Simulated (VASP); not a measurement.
# GaAs (F-43m) in VASP: single point with PBE

Aim: the single point of GaAs with PBE.

Everything below comes from runs of VASP 6.6.1. Logs are shortened: lines on timing, memory, paths and dates and some standing lists are left out, and cuts for length are marked.

## Step 1: The cell of the first run

Symmetry: F-43m, No. 216, cubic system. The conventional cell has a = 5.746 Å, b = 5.746 Å, c = 5.746 Å, α = 90.00°, β = 90.00°, γ = 90.00°. Within 3.3 Å of Ga (site symmetry -43m) lie 4 As at 2.49 Å. Within 3.3 Å of As (site symmetry -43m) lie 4 Ga at 2.49 Å.

## Step 2: Single point, PBE

Input file INCAR:

```
PREC = Accurate ; ENCUT = 500
EDIFF = 1E-6 ; ISMEAR = 0
SIGMA = 0.02 ; LREAL = False
LASPH = True ; NELM = 120
ALGO = Normal ; ISIF = 2
LWAVE = False ; LCHARG = False
GGA = PE ; NBANDS = 16
GGA_COMPAT = False
```

Input file KPOINTS:

```
Automatic mesh
0
Gamma
  10 10 10
```

Input file POSCAR:

```
GaAs
1.0
    0.0000000000      2.8727819541      2.8727819541
    2.8727819541      0.0000000000      2.8727819541
    2.8727819541      2.8727819541      0.0000000000
Ga As
1 1
Direct
    0.0000000000      0.0000000000      0.0000000000
    0.2500000000      0.2500000000      0.2500000000
```

Potentials or basis: VASP PAW PBE potentials, release 64 (Ga_d, As).

On the command line:

```bash
$ cat potpaw_PBE.64/Ga_d/POTCAR potpaw_PBE.64/As/POTCAR > POTCAR
$ mpirun -np 1 vasp_std > vasp.out
```

OUTCAR:

```text
PREC = Accurate
   ENCUT = 500
   EDIFF = 1E-6
   ISMEAR = 0
   LREAL = False
   LASPH = True
   NELM = 120
   ISIF = 2
   GGA = PE

 ion  position               nearest neighbor table
   1  0.000  0.000  0.000-   2 2.49   2 2.49   2 2.49   2 2.49
   2  0.250  0.250  0.250-   1 2.49   1 2.49   1 2.49   1 2.49

  LATTYP: Found a face centered cubic cell.
 ALAT       =     5.7455639082

  Lattice vectors:

 A1 = (   0.0000000000,   2.8727819541,   2.8727819541)
 A2 = (   2.8727819541,   0.0000000000,   2.8727819541)
 A3 = (   2.8727819541,   2.8727819541,   0.0000000000)

Analysis of symmetry for initial positions (statically):
=====================================================================
 Subroutine PRICEL returns:
 Original cell was already a primitive cell.

 Routine SETGRP: Setting up the symmetry group for a
 face centered cubic supercell.

 Subroutine GETGRP returns: Found 24 space group operations
 (whereof 24 operations were pure point group operations)
 out of a pool of 48 trial point group operations.

The static configuration has the point symmetry T_d .

Analysis of symmetry for dynamics (positions and initial velocities):
=====================================================================
 Subroutine PRICEL returns:
 Original cell was already a primitive cell.

 Routine SETGRP: Setting up the symmetry group for a
 face centered cubic supercell.

 Subroutine GETGRP returns: Found 24 space group operations
 (whereof 24 operations were pure point group operations)
 out of a pool of 48 trial point group operations.

The dynamic configuration has the point symmetry T_d .

 Subroutine INISYM returns: Found 24 space group operations
 (whereof 24 operations are pure point group operations),
 and found     1 'primitive' translations

----------------------------------------------------------------------------------------

                                     Primitive cell

  volume of cell :      47.4174

  direct lattice vectors                    reciprocal lattice vectors
     0.000000000  2.872781954  2.872781954    -0.174047320  0.174047320  0.174047320
     2.872781954  0.000000000  2.872781954     0.174047320 -0.174047320  0.174047320
     2.872781954  2.872781954  0.000000000     0.174047320  0.174047320 -0.174047320

  length of vectors
     4.062727201  4.062727201  4.062727201     0.301458801  0.301458801  0.301458801

  position of ions in fractional coordinates (direct lattice)
     0.000000000  0.000000000  0.000000000
     0.250000000  0.250000000  0.250000000

  ion indices of the primitive-cell ions
   primitive index   ion index
                 1           1
                 2           2

----------------------------------------------------------------------------------------

 KPOINTS: Automatic mesh

Automatic generation of k-mesh.
 Grid dimensions read from file:
 generate k-points for:   10   10   10

 Generating k-lattice:

  Cartesian coordinates                     Fractional coordinates (reciprocal lattice)
    -0.017404732  0.017404732  0.017404732     0.100000000  0.000000000  0.000000000
     0.017404732 -0.017404732  0.017404732     0.000000000  0.100000000  0.000000000
     0.017404732  0.017404732 -0.017404732     0.000000000  0.000000000  0.100000000

  Length of vectors
     0.030145880  0.030145880  0.030145880

  Shift w.r.t. Gamma in fractional coordinates (k-lattice)
     0.000000000  0.000000000  0.000000000

 Subroutine IBZKPT returns following result:
 ===========================================

 Found     47 irreducible k-points:

 Following reciprocal coordinates:
            Coordinates               Weight
  0.000000  0.000000  0.000000      1.000000
  0.100000  0.000000  0.000000      8.000000
  0.200000  0.000000  0.000000      8.000000
  0.300000  0.000000  0.000000      8.000000
  0.400000  0.000000  0.000000      8.000000
  0.500000  0.000000  0.000000      4.000000
[... 16 lines left out ...]
  0.300000  0.300000  0.000000      6.000000
  0.400000  0.300000  0.000000     24.000000
 [... further k-points ...]
   k-points           NKPTS =     47   k-points in BZ     NKDIM =     47   number of bands    NBANDS=     16
   number of dos      NEDOS =    301   number of ions     NIONS =      2
   total plane-waves  NPLWV =  27000
   dimension x,y,z NGX =    30 NGY =   30 NGZ =   30
   dimension x,y,z NGXF=    60 NGYF=   60 NGZF=   60
   ions per type =               1   1
   NGX,Y,Z   is equivalent  to a cutoff of  12.28, 12.28, 12.28 a.u.
   NGXF,Y,Z  is equivalent  to a cutoff of  24.55, 24.55, 24.55 a.u.
 SYSTEM =  unknown system
   PREC   = accura    normal or accurate (medium, high low for compatibility)
   ISTART =      0    job   : 0-new  1-cont  2-samecut
   ICHARG =      2    charge: 1-file 2-atom 10-const
   ISPIN  =      1    spin polarized calculation?
   LNONCOLLINEAR =      F non collinear calculations
   LSORBIT =      F    spin-orbit coupling
   LASPH  =      T    aspherical Exc in radial PAW
   ENCUT  =  500.0 eV  36.75 Ry    6.06 a.u.   7.41  7.41  7.41*2*pi/ulx,y,z
   NELM   =    120;   NELMIN=  2; NELMDL= -5     # of ELM steps
   EDIFF  = 0.1E-05   stopping-criterion for ELM
   LREAL  =      F    real-space projection
   EDIFFG = 0.1E-04   stopping-criterion for IOM
   NSW    =      0    number of steps for IOM
   IBRION =     -1    ionic relax: 0-MD 1-quasi-New 2-CG
   NFREE  =      0    steps in history (QN), initial steepest desc. (CG)
   ISIF   =      2    stress and relaxation
   ISYM   =      2    0-nonsym 1-usesym 2-fastsym
   POTIM  = 0.5000    time-step for ionic-motion
   TEBEG  =    0.0;   TEEND  =   0.0 temperature during run
   PSTRESS=    0.0 pullay stress
   NELECT =      18.0000    total number of electrons
   NUPDOWN=      -1.0000    fix difference up-down
   EMIN   =  10.00;   EMAX   =-10.00  energy-range for DOS
   EFERMI =   0.00;   METHOD = LEGACY
   ISMEAR =     0;   SIGMA  =   0.02  broadening in eV -4-tet -1-fermi 0-gaus
   EFERMI_NEDOS =   21; number of points for ismear=-14 and -15
   IALGO  =     38    algorithm
   IMIX   =      4    mixing-type and parameters
     AMIX     =   0.40;   BMIX     =  1.00
     AMIX_MAG =   1.60;   BMIX_MAG =  1.00
  volume/ion in A,a.u.               =      23.71       159.99
  Fermi-wavevector in a.u.,A,eV,Ry     =   1.185367  2.240020 19.117492  1.405096
  Thomas-Fermi vector in A             =   2.321563
   LORBIT       =      0    0 simple, 1 ext, 2 COOP (PROOUT), +10 PAW based schemes
   GGA     = PE    functional components
   LHFCALC =     F    Hartree Fock is set to
   AEXX    =    0.0000 exact exchange contribution
   IVDW    =     0    specifies the selected vdW correction
   LEPSILON=     F    determine dielectric tensor
   LRPA    =     F    only Hartree local field effects (RPA)
 non-spin polarized calculation
 Gauss-broadening in eV      SIGMA  =   0.02
  energy-cutoff  :      500.00
  volume of cell :       47.42
 maximum number of plane-waves:      1243
 NGX is ok and might be reduce to    30

 number of electron      17.9999987 magnetization

 Free energy of the ion-electron system (eV)
  ---------------------------------------------------
  ext. energy  EPLUGINS =         0.00000000
  ---------------------------------------------------
  free energy    TOTEN  =        -8.27513877 eV

  energy without entropy =       -8.27513877  energy(sigma->0) =       -8.27513877

 E-fermi :   3.5714     XC(G=0):  -9.3724

 val. band max:        3.4886975030   @ k =   0.0000   0.0000   0.0000
 cond. band min:       3.6510914826   @ k =   0.0000   0.0000   0.0000
 fundamental gap:      0.1623939796
 Fermi energy:         3.5714005116

 k-point     1 :       0.0000    0.0000    0.0000
  band No.  band energies     occupation
      1     -11.2379      2.00000
      2     -11.2379      2.00000
      3     -11.2379      2.00000
      4     -11.1699      2.00000
      5     -11.1699      2.00000
      6      -8.9003      2.00000
[... 8 lines left out ...]
     15      13.4921      0.00000
     16      13.4921      0.00000

 k-point     2 :       0.1000    0.0000    0.0000
  band No.  band energies     occupation
      1     -11.2448      2.00000
      2     -11.2359      2.00000
      3     -11.2359      2.00000
      4     -11.1700      2.00000
      5     -11.1700      2.00000
      6      -8.7910      2.00000
[... 8 lines left out ...]
     15      12.8610      0.00000
     16      12.8610      0.00000

 k-point     3 :       0.2000    0.0000    0.0000
  band No.  band energies     occupation
      1     -11.2621      2.00000
      2     -11.2311      2.00000
      3     -11.2311      2.00000
      4     -11.1699      2.00000
      5     -11.1699      2.00000
      6      -8.4773      2.00000
[... 8 lines left out ...]
     15      12.3867      0.00000
     16      12.4208      0.00000

 k-point     4 :       0.3000    0.0000    0.0000
  band No.  band energies     occupation
      1     -11.2820      2.00000
      2     -11.2259      2.00000
      3     -11.2259      2.00000
      4     -11.1690      2.00000
      5     -11.1690      2.00000
      6      -8.0098      2.00000
[... 8 lines left out ...]
     15      12.7298      0.00000
     16      12.7298      0.00000

 k-point     5 :       0.4000    0.0000    0.0000
  band No.  band energies     occupation
      1     -11.2971      2.00000
      2     -11.2225      2.00000
      3     -11.2225      2.00000
      4     -11.1674      2.00000
      5     -11.1674      2.00000
      6      -7.5181      2.00000
[... 8 lines left out ...]
     15      13.8817      0.00000
     16      13.8817      0.00000

 k-point     6 :       0.5000    0.0000    0.0000
  band No.  band energies     occupation
      1     -11.3027      2.00000
      2     -11.2214      2.00000
      3     -11.2214      2.00000
      4     -11.1666      2.00000
      5     -11.1666      2.00000
      6      -7.2813      2.00000
[... 8 lines left out ...]
     15      15.1211      0.00000
     16      15.1211      0.00000

 k-point     7 :       0.1000    0.1000    0.0000
  band No.  band energies     occupation
      1     -11.2491      2.00000
      2     -11.2341      2.00000
      3     -11.2341      2.00000
      4     -11.1714      2.00000
      5     -11.1688      2.00000
      6      -8.7546      2.00000
[... 8 lines left out ...]
     15      12.0213      0.00000
     16      13.6494      0.00000

 k-point     8 :       0.2000    0.1000    0.0000
  band No.  band energies     occupation
      1     -11.2632      2.00000
      2     -11.2301      2.00000
      3     -11.2292      2.00000
      4     -11.1728      2.00000
      5     -11.1679      2.00000
      6      -8.5085      2.00000
[... 8 lines left out ...]
     15      12.7928      0.00000
     16      13.3764      0.00000

 k-point     9 :       0.3000    0.1000    0.0000
  band No.  band energies     occupation
      1     -11.2808      2.00000
      2     -11.2257      2.00000
      3     -11.2238      2.00000
      4     -11.1730      2.00000
      5     -11.1668      2.00000
      6      -8.0886      2.00000
[... 8 lines left out ...]
     15      13.1642      0.00000
     16      13.4980      0.00000
[... 172 lines left out ...]
 k-point    19 :       0.5000    0.2000    0.0000
  band No.  band energies     occupation
      1     -11.3092      2.00000
      2     -11.2160      2.00000
      3     -11.2121      2.00000
      4     -11.1751      2.00000
      5     -11.1648      2.00000
      6      -7.1041      2.00000
[... 8 lines left out ...]
     15      15.1180      0.00000
     16      15.1860      0.00000

 k-point    20 :      -0.4000    0.2000    0.0000
  band No.  band energies     occupation
      1     -11.3086      2.00000
      2     -11.2168      2.00000
      3     -11.2132      2.00000
      4     -11.1717      2.00000
      5     -11.1676      2.00000
      6      -7.0385      2.00000
[... 8 lines left out ...]
     15      13.4256      0.00000
     16      14.9038      0.00000

 k-point    21 :      -0.3000    0.2000    0.0000
  band No.  band energies     occupation
      1     -11.3009      2.00000
      2     -11.2185      2.00000
      3     -11.2171      2.00000
      4     -11.1708      2.00000
      5     -11.1692      2.00000
      6      -7.3759      2.00000
[... 8 lines left out ...]
     15      13.4978      0.00000
     16      15.3549      0.00000

 k-point    22 :      -0.2000    0.2000    0.0000
  band No.  band energies     occupation
      1     -11.2880      2.00000
      2     -11.2231      2.00000
      3     -11.2214      2.00000
      4     -11.1723      2.00000
      5     -11.1681      2.00000
      6      -7.8479      2.00000
[... 8 lines left out ...]
     15      13.8722      0.00000
     16      14.5464      0.00000

 k-point    23 :       0.3000    0.3000    0.0000
  band No.  band energies     occupation
      1     -11.3037      2.00000
      2     -11.2112      2.00000
      3     -11.2112      2.00000
      4     -11.1826      2.00000
      5     -11.1627      2.00000
      6      -7.6959      2.00000
[... 8 lines left out ...]
     15      14.8919      0.00000
     16      15.6266      0.00000

 k-point    24 :       0.4000    0.3000    0.0000
  band No.  band energies     occupation
      1     -11.3141      2.00000
      2     -11.2074      2.00000
      3     -11.2062      2.00000
      4     -11.1842      2.00000
      5     -11.1617      2.00000
      6      -7.2932      2.00000
[... 8 lines left out ...]
     15      15.5535      0.00000
     16      15.9835      0.00000

 [... further k-points ...]

------------------------ aborting loop because EDIFF is reached ----------------------------------------

  FORCE on cell =-STRESS in cart. coord.  units (eV):
  Direction    XX          YY          ZZ          XY          YZ          ZX
  --------------------------------------------------------------------------------------
  -------------------------------------------------------------------------------------
  Total        0.0392516      0.0392516      0.0392516      0.0000000      0.0000000     -0.0000000
  in kB        1.3262645      1.3262645      1.3262645      0.0000000      0.0000000     -0.0000000
  external PRESSURE =       1.3262645 kB  Pullay stress =       0.0000000 kB

 VOLUME and BASIS-vectors are now :
 -----------------------------------------------------------------------------
  energy-cutoff  :      500.00
  volume of cell :       47.42
      direct lattice vectors                 reciprocal lattice vectors
     0.000000000  2.872781954  2.872781954    -0.174047320  0.174047320  0.174047320
     2.872781954  0.000000000  2.872781954     0.174047320 -0.174047320  0.174047320
     2.872781954  2.872781954  0.000000000     0.174047320  0.174047320 -0.174047320

 POSITION                                       TOTAL-FORCE (eV/Angst)
 -----------------------------------------------------------------------------------
      0.00000      0.00000      0.00000        -0.000000     -0.000000      0.000000
      1.43639      1.43639      1.43639         0.000000      0.000000     -0.000000
 -----------------------------------------------------------------------------------
    total drift:                                0.000000      0.000000      0.000000

  FREE ENERGIE OF THE ION-ELECTRON SYSTEM (eV)
  ---------------------------------------------------
  free  energy   TOTEN  =        -8.2751387661 eV

  energy  without entropy=       -8.2751387661  energy(sigma->0) =       -8.27513877
```

Wall time 24 s (1 thread of Intel Xeon (Emerald Rapids), shared host); peak memory 0.19 GiB.

What came out:

* Free energy: -8.2751 eV
* Pressure: 0.1 GPa
* Band gap on the k mesh: 0.16 eV

Caveat: semilocal functionals underestimate gaps, and a narrow one can read as zero.
